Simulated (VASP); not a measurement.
# Al2O3 (R-3c) in VASP: single point with LDA

Aim: the single point of Al2O3 with LDA.

Everything below comes from runs of VASP 6.6.1. Logs are shortened: lines on timing, memory, paths and dates and some standing lists are left out, and cuts for length are marked.

## (1) The cell of the first run

It takes space group R-3c (No. 167, trigonal). The conventional cell has a = 4.729 Å, b = 4.729 Å, c = 12.890 Å, α = 90.00°, β = 90.00°, γ = 120.00°. Al (site symmetry 3) has 6 O at 1.84 to 1.95 Å within 2.4 Å. O (site symmetry 2) has 4 Al at 1.84 to 1.95 Å within 2.4 Å.

## (2) Single point, LDA

INCAR reads:

```
SYSTEM = Al2O3
PREC = Accurate
ENCUT = 600
EDIFF = 1E-6
ISMEAR = 0
SIGMA = 0.02
LREAL = .FALSE.
LASPH = .TRUE.
NELM = 120
ALGO = Normal
ISIF = 2
LWAVE = .FALSE.
LCHARG = .FALSE.
GGA = CA
NBANDS = 35
GGA_COMPAT = .FALSE.
```

KPOINTS reads:

```
regular mesh
0
G
  6 6 6
  0 0 0
```

POSCAR reads:

```
Al2O3
1.0
    2.3643500276      1.3650581084      4.2967120131
   -2.3643500276      1.3650581084      4.2967120131
    0.0000000000     -2.7301162662      4.2967119974
Al O
4 6
Direct
    0.3519805806      0.3519805806      0.3519805806
    0.1480194194      0.1480194194      0.1480194194
    0.6480194194      0.6480194194      0.6480194194
    0.8519805806      0.8519805806      0.8519805806
    0.5558300473      0.9441699527      0.2500000000
    0.2500000000      0.5558300473      0.9441699527
    0.9441699527      0.2500000000      0.5558300473
    0.4441699527      0.0558300473      0.7500000000
    0.7500000000      0.4441699527      0.0558300473
    0.0558300473      0.7500000000      0.4441699527
```

Potentials or basis: VASP PAW LDA potentials, release 64 (Al, O).

Command:

```sh
$ cat potpaw_LDA.64/Al/POTCAR potpaw_LDA.64/O/POTCAR > POTCAR
$ mpirun -np 1 vasp_std > vasp.out
```

OUTCAR:

```text
SYSTEM = Al2O3
   PREC = Accurate
   ENCUT = 600
   EDIFF = 1E-6
   ISMEAR = 0
   LREAL = .FALSE.
   LASPH = .TRUE.
   NELM = 120
   ISIF = 2
   GGA = CA

 ion  position               nearest neighbor table
   1  0.352  0.352  0.352-   9 1.84   8 1.84  10 1.84   6 1.95   7 1.95   5 1.95   2 2.63   3 2.77
                             3 2.77   3 2.77   2 3.20   2 3.20   2 3.20
   2  0.148  0.148  0.148-  10 1.84   8 1.84   9 1.84   7 1.95   6 1.95   5 1.95   1 2.63   4 2.77
                             4 2.77   4 2.77   1 3.20   1 3.20   1 3.20
   3  0.648  0.648  0.648-   6 1.84   5 1.84   7 1.84   9 1.95  10 1.95   8 1.95   4 2.63   1 2.77
                             1 2.77   1 2.77   4 3.20   4 3.20   4 3.20
   4  0.852  0.852  0.852-   7 1.84   5 1.84   6 1.84  10 1.95   9 1.95   8 1.95   3 2.63   2 2.77
                             2 2.77   2 2.77   3 3.20   3 3.20   3 3.20
   5  0.556  0.944  0.250-   3 1.84   4 1.84   1 1.95   2 1.95
   6  0.250  0.556  0.944-   3 1.84   4 1.84   1 1.95   2 1.95
   7  0.944  0.250  0.556-   4 1.84   3 1.84   2 1.95   1 1.95
   8  0.444  0.056  0.750-   1 1.84   2 1.84   3 1.95   4 1.95
   9  0.750  0.444  0.056-   1 1.84   2 1.84   3 1.95   4 1.95
  10  0.056  0.750  0.444-   2 1.84   1 1.84   4 1.95   3 1.95

  LATTYP: Found a trigonal (rhomboedric) cell.
 ALAT       =     5.0907041572
 COS(alpha) =     0.5685824374

  Lattice vectors:

 A1 = (   2.3643500276,   1.3650581084,   4.2967120131)
 A2 = (  -2.3643500276,   1.3650581084,   4.2967120131)
 A3 = (   0.0000000000,  -2.7301162662,   4.2967119974)

Analysis of symmetry for initial positions (statically):
=====================================================================
 Subroutine PRICEL returns:
 Original cell was already a primitive cell.

 Routine SETGRP: Setting up the symmetry group for a
 trigonal (rhombohedral) supercell.

 Subroutine GETGRP returns: Found 12 space group operations
 (whereof  6 operations were pure point group operations)
 out of a pool of 12 trial point group operations.

The static configuration has the point symmetry S_6 .
 The point group associated with its full space group is D_3d.

Analysis of symmetry for dynamics (positions and initial velocities):
=====================================================================
 Subroutine PRICEL returns:
 Original cell was already a primitive cell.

 Routine SETGRP: Setting up the symmetry group for a
 trigonal (rhombohedral) supercell.

 Subroutine GETGRP returns: Found 12 space group operations
[... 118 lines left out ...]
   ENCUT  =  600.0 eV  44.10 Ry    6.64 a.u.  10.17 10.17 10.17*2*pi/ulx,y,z
   NELM   =    120;   NELMIN=  2; NELMDL= -5     # of ELM steps
   EDIFF  = 0.1E-05   stopping-criterion for ELM
   LREAL  =      F    real-space projection
[... 7 lines left out ...]
   TEBEG  =    0.0;   TEEND  =   0.0 temperature during run
   PSTRESS=    0.0 pullay stress
   NELECT =      48.0000    total number of electrons
   NUPDOWN=      -1.0000    fix difference up-down
   EMIN   =  10.00;   EMAX   =-10.00  energy-range for DOS
   EFERMI =   0.00;   METHOD = LEGACY
   ISMEAR =     0;   SIGMA  =   0.02  broadening in eV -4-tet -1-fermi 0-gaus
   EFERMI_NEDOS =   21; number of points for ismear=-14 and -15
   IALGO  =     38    algorithm
   IMIX   =      4    mixing-type and parameters
     AMIX     =   0.40;   BMIX     =  1.00
     AMIX_MAG =   1.60;   BMIX_MAG =  1.00
  volume/ion in A,a.u.               =       8.32        56.15
  Fermi-wavevector in a.u.,A,eV,Ry     =   1.362820  2.575356 25.269799  1.857278
  Thomas-Fermi vector in A             =   2.489276
   LORBIT       =      0    0 simple, 1 ext, 2 COOP (PROOUT), +10 PAW based schemes
   GGA     = CA    functional components
   LHFCALC =     F    Hartree Fock is set to
   AEXX    =    0.0000 exact exchange contribution
   IVDW    =     0    specifies the selected vdW correction
   LEPSILON=     F    determine dielectric tensor
   LRPA    =     F    only Hartree local field effects (RPA)
 non-spin polarized calculation
 Gauss-broadening in eV      SIGMA  =   0.02
  energy-cutoff  :      600.00
  volume of cell :       83.21
 maximum number of plane-waves:      2799
 NGX is ok and might be reduce to    42

 number of electron      48.0000003 magnetization

 Free energy of the ion-electron system (eV)
  ---------------------------------------------------
  ext. energy  EPLUGINS =         0.00000000
  ---------------------------------------------------
  free energy    TOTEN  =       -83.12602526 eV

  energy without entropy =      -83.12602526  energy(sigma->0) =      -83.12602526

 E-fermi :   6.1524     XC(G=0): -12.2701

 val. band max:        6.0676544516   @ k =   0.0000   0.0000   0.0000
 cond. band min:      12.5143269384   @ k =   0.0000   0.0000   0.0000
 fundamental gap:      6.4466724868
 Fermi energy:         6.1524414085

 k-point     1 :       0.0000    0.0000    0.0000
  band No.  band energies     occupation
      1     -13.1223      2.00000
      2     -10.6032      2.00000
      3     -10.2967      2.00000
      4     -10.2967      2.00000
      5      -9.9540      2.00000
      6      -9.9540      2.00000
[... 901 lines left out ...]
     34      19.3875      0.00000
     35      19.5830      0.00000

 [... further k-points ...]
[... 5 lines left out ...]
  --------------------------------------------------------------------------------------
  -------------------------------------------------------------------------------------
  Total        0.2999630      0.2999630      0.2045299      0.0000000      0.0000000      0.0000000
  in kB        5.7760082      5.7760082      3.9383738      0.0000000      0.0000000      0.0000000
  external PRESSURE =       5.1634634 kB  Pullay stress =       0.0000000 kB

 VOLUME and BASIS-vectors are now :
 -----------------------------------------------------------------------------
  energy-cutoff  :      600.00
  volume of cell :       83.21
      direct lattice vectors                 reciprocal lattice vectors
     2.364350028  1.365058108  4.296712013     0.211474610  0.122094923  0.077578701
    -2.364350028  1.365058108  4.296712013    -0.211474610  0.122094923  0.077578701
     0.000000000 -2.730116266  4.296711997     0.000000000 -0.244189846  0.077578699

 POSITION                                       TOTAL-FORCE (eV/Angst)
 -----------------------------------------------------------------------------------
      0.00000     -0.00000      4.53708         0.000000      0.000000     -0.001374
      0.00000     -0.00000      1.90799         0.000000     -0.000000      0.001374
      0.00000     -0.00000      8.35306         0.000000     -0.000000      0.001374
      0.00000     -0.00000     10.98215         0.000000      0.000000     -0.001374
     -0.91817      1.36506      7.51925        -0.005331      0.000000      0.000000
     -0.72309     -1.47769      7.51925         0.002666     -0.004617     -0.000000
      1.64126      0.11263      7.51925         0.002666      0.004617      0.000000
      0.91817     -1.36506      5.37089         0.005331      0.000000      0.000000
      0.72309      1.47769      5.37089        -0.002666      0.004617      0.000000
     -1.64126     -0.11263      5.37089        -0.002666     -0.004617     -0.000000
 -----------------------------------------------------------------------------------
    total drift:                                0.000000      0.000000     -0.000000

  FREE ENERGIE OF THE ION-ELECTRON SYSTEM (eV)
  ---------------------------------------------------
  free  energy   TOTEN  =       -83.1260252586 eV

  energy  without entropy=      -83.1260252586  energy(sigma->0) =      -83.12602526
```

stdout:

```text
POSCAR found type information on POSCAR AlO
 POSCAR found :  2 types and      10 ions
 scaLAPACK will be used
 LDA part: xc-table for (Slater(with rela. corr.)+CA(PZ))
 , standard interpolation
 POSCAR, INCAR and KPOINTS ok, starting setup
 FFT: planning ... GRIDC
 FFT: planning ... GRID_SOFT
 FFT: planning ... GRID
 WAVECAR not read
 entering main loop
```

Wall time 2.9 min (1 thread of Intel Xeon 8481C, shared host); peak memory 0.24 GiB.

What came out:

* Free energy: -83.1260 eV
* Pressure: 0.5 GPa
* Largest force: 0.005 eV/Å
* Band gap on the k mesh: 6.45 eV

Forces on the atoms (eV/Å):
```
Al   0.000  0.000 -0.001
Al   0.000  0.000  0.001
Al   0.000  0.000  0.001
Al   0.000  0.000 -0.001
O   -0.005  0.000  0.000
O    0.003 -0.005  0.000
O    0.003  0.005  0.000
O    0.005  0.000  0.000
O   -0.003  0.005  0.000
O   -0.003 -0.005  0.000
```
